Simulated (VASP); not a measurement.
# WSe2 in VASP: single point with PBEsol+D3(BJ)

Aim: the single point of WSe2 with PBEsol+D3(BJ).

Everything below comes from runs of VASP 6.6.1. Logs are shortened: lines on timing, memory, paths and dates and some standing lists are left out, and cuts for length are marked.

### Step 1. The cell of the first run

The cell holds a slab with vacuum, 3 atoms: a = 3.240 Å, b = 3.240 Å, c = 25.190 Å, α = 90.00°, β = 90.00°, γ = 120.00°.

### Step 2. Single point, PBEsol+D3(BJ)

The input, INCAR:

```
ALGO = Normal
DIPOL = 0.5 0.5 0.613
EDIFF = 1E-6
ENCUT = 400
GGA = PS
GGA_COMPAT = False
IDIPOL = 3
ISIF = 2
ISMEAR = 0
IVDW = 12
LASPH = True
LCHARG = True
LDIPOL = True
LELF = True
LREAL = False
LVACPOTAV = True
LVHAR = True
LWAVE = False
NBANDS = 20
NELM = 120
NELMDL = -8
PREC = Accurate
SIGMA = 0.04
```

The input, KPOINTS:

```
k-points
0
Gamma
  12 12 1
```

The input, POSCAR:

```
WSe2
1.0
    3.2404358845      0.0000000000      0.0000000000
   -1.6202179422      2.8062997953      0.0000000000
    0.0000000000      0.0000000000     25.1902564754
Se W
2 1
Direct
    0.3333333333      0.6666666667      0.5443347228
    0.3333333333      0.6666666667      0.6809666355
    0.6666666667      0.3333333333      0.6143643741
```

Potentials or basis: VASP PAW PBE potentials, release 64 (Se, W_sv).

Started as:

```bash
$ cat potpaw_PBE.64/Se/POTCAR potpaw_PBE.64/W_sv/POTCAR > POTCAR
$ mpirun -np 1 vasp_std > vasp.out
```

OUTCAR:

```text
EDIFF = 1E-6
   ENCUT = 400
   GGA = PS
   ISIF = 2
   ISMEAR = 0
   IVDW = 12
   LASPH = True
   LREAL = False
   NELM = 120
   NELMDL = -8
   PREC = Accurate
 IVDW          = 12

 ion  position               nearest neighbor table
   1  0.333  0.667  0.544-   3 2.57   3 2.57   3 2.57
   2  0.333  0.667  0.681-   3 2.51   3 2.51   3 2.51
   3  0.667  0.333  0.614-   2 2.51   2 2.51   2 2.51   1 2.57   1 2.57   1 2.57

  LATTYP: Found a hexagonal cell.
 ALAT       =     3.2404358845
 C/A-ratio  =     7.7737247004

  Lattice vectors:

 A1 = (   3.2404358845,   0.0000000000,   0.0000000000)
 A2 = (  -1.6202179422,   2.8062997953,   0.0000000000)
 A3 = (   0.0000000000,   0.0000000000,  25.1902564754)

Analysis of symmetry for initial positions (statically):
=====================================================================
 Subroutine PRICEL returns:
 Original cell was already a primitive cell.

 Routine SETGRP: Setting up the symmetry group for a
 hexagonal supercell.

 Subroutine GETGRP returns: Found  6 space group operations
 (whereof  6 operations were pure point group operations)
 out of a pool of 24 trial point group operations.

The static configuration has the point symmetry C_3v.

Analysis of symmetry for dynamics (positions and initial velocities):
=====================================================================
 Subroutine PRICEL returns:
 Original cell was already a primitive cell.

 Routine SETGRP: Setting up the symmetry group for a
 hexagonal supercell.

 Subroutine GETGRP returns: Found  6 space group operations
 (whereof  6 operations were pure point group operations)
 out of a pool of 24 trial point group operations.

The dynamic configuration has the point symmetry C_3v.

 Subroutine INISYM returns: Found  6 space group operations
 (whereof  6 operations are pure point group operations),
 and found     1 'primitive' translations

----------------------------------------------------------------------------------------

                                     Primitive cell

  volume of cell :     229.0710

  direct lattice vectors                    reciprocal lattice vectors
     3.240435885  0.000000000  0.000000000     0.308600459  0.178170558  0.000000000
    -1.620217942  2.806299795  0.000000000     0.000000000  0.356341116  0.000000000
     0.000000000  0.000000000 25.190256475     0.000000000  0.000000000  0.039697889

  length of vectors
     3.240435885  3.240435884 25.190256475     0.356341116  0.356341116  0.039697889

[... 81 lines left out ...]
   NFREE  =      0    steps in history (QN), initial steepest desc. (CG)
   ISIF   =      2    stress and relaxation
   ISYM   =      2    0-nonsym 1-usesym 2-fastsym
   POTIM  = 0.5000    time-step for ionic-motion
   TEBEG  =    0.0;   TEEND  =   0.0 temperature during run
   PSTRESS=    0.0 pullay stress
   NELECT =      26.0000    total number of electrons
   NUPDOWN=      -1.0000    fix difference up-down
   EMIN   =  10.00;   EMAX   =-10.00  energy-range for DOS
   EFERMI =   0.00;   METHOD = LEGACY
   ISMEAR =     0;   SIGMA  =   0.04  broadening in eV -4-tet -1-fermi 0-gaus
   EFERMI_NEDOS =   21; number of points for ismear=-14 and -15
   IALGO  =     38    algorithm
   IMIX   =      4    mixing-type and parameters
     AMIX     =   0.40;   BMIX     =  1.00
     AMIX_MAG =   1.60;   BMIX_MAG =  1.00
  volume/ion in A,a.u.               =      76.36       515.28
  Fermi-wavevector in a.u.,A,eV,Ry     =   0.792640  1.497872  8.548241  0.628278
  Thomas-Fermi vector in A             =   1.898418
   LORBIT       =      0    0 simple, 1 ext, 2 COOP (PROOUT), +10 PAW based schemes
   GGA     = PS    functional components
   LHFCALC =     F    Hartree Fock is set to
   AEXX    =    0.0000 exact exchange contribution
   IVDW    =    12    specifies the selected vdW correction
   LEPSILON=     F    determine dielectric tensor
   LRPA    =     F    only Hartree local field effects (RPA)
 non-spin polarized calculation
 Gauss-broadening in eV      SIGMA  =   0.04
  energy-cutoff  :      400.00
  volume of cell :      229.07
 maximum number of plane-waves:      4184
 NGX is ok and might be reduce to    24
   NGX = 11   NGY = 11   NGZ = 83

 dipolmoment           0.000000      0.000000     -0.001163 electrons x Angstroem

 number of electron      26.0000006 magnetization

 dipolmoment           0.000000      0.000000      0.003211 electrons x Angstroem

 Free energy of the ion-electron system (eV)
  ---------------------------------------------------
  ext. energy  EPLUGINS =         0.00000000
  ---------------------------------------------------
  free energy    TOTEN  =       -23.18041518 eV

  energy without entropy =      -23.18041518  energy(sigma->0) =      -23.18041518

 E-fermi :  -1.7833     XC(G=0):  -3.2740

 val. band max:       -2.1679113986   @ k =   0.3333   0.3333   0.0000
 cond. band min:      -0.6715635348   @ k =   0.1667   0.1667   0.0000
 fundamental gap:      1.4963478638
 Fermi energy:        -1.7833372060

 k-point     1 :       0.0000    0.0000    0.0000
  band No.  band energies     occupation
      1     -76.1258      2.00000
      2     -40.3985      2.00000
      3     -40.2067      2.00000
      4     -40.2067      2.00000
      5     -17.0524      2.00000
      6     -15.8724      2.00000
[... 426 lines left out ...]
     19       4.4404      0.00000
     20       6.4655      0.00000

------------------------ aborting loop because EDIFF is reached ----------------------------------------

 Edisp (eV)   -0.87095

 E8    (eV) :    -0.6074

  FORCE on cell =-STRESS in cart. coord.  units (eV):
  Direction    XX          YY          ZZ          XY          YZ          ZX
  --------------------------------------------------------------------------------------
  -------------------------------------------------------------------------------------
  Total      -0.68986    -0.68986    -2.15230    -0.00000    -0.00000     0.00000
  in kB      -4.82508    -4.82508   -15.05372    -0.00000    -0.00000     0.00000
  external pressure =       -8.23 kB  Pullay stress =        0.00 kB

 VOLUME and BASIS-vectors are now :
 -----------------------------------------------------------------------------
  energy-cutoff  :      400.00
  volume of cell :      229.07
      direct lattice vectors                 reciprocal lattice vectors
     3.240435885  0.000000000  0.000000000     0.308600459  0.178170558  0.000000000
    -1.620217942  2.806299795  0.000000000     0.000000000  0.356341116  0.000000000
     0.000000000  0.000000000 25.190256475     0.000000000  0.000000000  0.039697889

 POSITION                                       TOTAL-FORCE (eV/Angst)
 -----------------------------------------------------------------------------------
     -0.00000      1.87087     13.71193         0.000000     -0.000000      1.200373
     -0.00000      1.87087     17.15372         0.000000     -0.000000     -0.002026
      1.62022      0.93543     15.47600        -0.000000      0.000000     -1.198347
 -----------------------------------------------------------------------------------
    total drift:                               -0.000000      0.000000      0.000064

  FREE ENERGIE OF THE ION-ELECTRON SYSTEM (eV)
  ---------------------------------------------------
  free  energy   TOTEN  =       -24.0513666008 eV

  energy  without entropy=      -24.0513666008  energy(sigma->0) =      -24.05136660

 vacuum level on the upper side and lower side of the slab         2.927         2.863
```

OSZICAR:

```text
N       E                     dE             d eps       ncg     rms          rms(c)
DAV:   1     0.159486130989E+03    0.15949E+03   -0.11772E+04   920   0.820E+02
DAV:   2    -0.107318062406E+02   -0.17022E+03   -0.16677E+03  1020   0.213E+02
DAV:   3    -0.240093210160E+02   -0.13278E+02   -0.13217E+02  1080   0.594E+01
[... 18 lines left out ...]
DAV:  22    -0.231804013133E+02   -0.30616E-04   -0.92837E-07   788   0.275E-03    0.588E-04
DAV:  23    -0.231804095001E+02   -0.81867E-05   -0.18952E-07   756   0.136E-03    0.529E-04
DAV:  24    -0.231804135742E+02   -0.40741E-05   -0.12988E-07   672   0.109E-03    0.391E-04
DAV:  25    -0.231804147150E+02   -0.11408E-05   -0.28429E-08   628   0.521E-04    0.123E-04
DAV:  26    -0.231804151761E+02   -0.46110E-06   -0.11529E-08   564   0.252E-04
   1 F= -.24051367E+02 E0= -.24051367E+02  d E =-.224795E-43
```

stdout:

```text
POSCAR found type information on POSCAR SeW
 POSCAR found :  2 types and       3 ions
 scaLAPACK will be used
 -----------------------------------------------------------------------------
|                                                                             |
[... 23 lines left out ...]
|     field-free region was found. Please increase the size of  your cell     |
|     in the dimension of the dipole correction to obtain accurate            |
|     workfunction values.                                                    |
|                                                                             |
 -----------------------------------------------------------------------------
```

Wall time 74 s (1 thread of Intel Xeon (Emerald Rapids), shared host); peak memory 0.33 GiB.

What came out:

| Property | Result |
| --- | --- |
| Free energy | -24.0514 eV |
| Largest force | 1.200 eV/Å |
| Band gap on the k mesh | 1.50 eV (least direct gap 1.90 eV) |
| Dispersion energy per atom | -0.290 eV |

Forces on the atoms (eV/Å):
```
Se   0.000  0.000  1.200
Se   0.000  0.000 -0.002
W    0.000  0.000 -1.198
```

Caveat: the PAW data sets were made with another functional, which shifts forces and pressure a little; spin-orbit coupling is left out, which moves the levels of the heavy elements.
